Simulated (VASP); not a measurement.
Cs3Bi:

```xyz
4
Lattice="0.0000 4.6966 4.6966 4.6966 0.0000 4.6966 4.6966 4.6966 0.0000" Properties=species:S:1:pos:R:3 pbc="T T T"
Cs    2.3483    2.3483    2.3483
Cs    7.0449    7.0449    7.0449
Cs    4.6966    4.6966    4.6966
Bi    0.0000    0.0000    0.0000
```

| Quantity | Value |
| --- | --- |
| Program | VASP 6.6.1 |
| Task | relaxation of cell and atoms |
| Functional | PBEsol |
| Potentials or basis | VASP PAW PBE potentials, release 64 (Cs_sv, Bi_d) |
| Cutoff | 500 eV |
| k mesh | 5 × 5 × 5 |
| Occupations | methfessel-paxton, width 0.1 eV |
| Spin | no spin polarisation |

At the start: pressure -0.6 GPa; volume 51.80 Å³/atom.

**Question.** How do energy, volume and symmetry change on relaxing?

**Answer.** Over 3 steps the energy falls by 6.5 meV/atom and the volume is 48.51 Å³/atom (-6.3 %); space group Fm-3m (No. 225, to 0.1 Å) before and after.

Step by step:
| step | energy change (eV) | largest force (eV/Å) | pressure (GPa) | volume (Å³) |
| --- | --- | --- | --- | --- |
| 1 | 0.0000 | 0.0000 | -0.59 | 207.19 |
| 2 | -0.0172 | 0.0000 | -0.37 | 201.49 |
| 3 | -0.0262 | 0.0000 | -0.01 | 194.05 |

Final structure:
```yaml
crystal:
  lattice:
    - [0.00000, 4.59509, 4.59509]
    - [4.59509, 0.00000, 4.59509]
    - [4.59509, 4.59509, 0.00000]
  atoms:
    - { symbol: Cs, position: [0.25000, 0.25000, 0.25000] }
    - { symbol: Cs, position: [0.75000, 0.75000, 0.75000] }
    - { symbol: Cs, position: [0.50000, 0.50000, 0.50000] }
    - { symbol: Bi, position: [0.00000, 0.00000, 0.00000] }
```

Caveat: the PAW data sets were made with another functional, which shifts forces and pressure a little.

Cost: the PBEsol cell relaxation behind this (4 atoms in its input) took 78 s (wall time) on one MPI rank of Intel Xeon 6975P-C (Granite Rapids). The command was `mpirun -np 1 vasp_std > vasp.out`. The host was shared, so the time is rough.
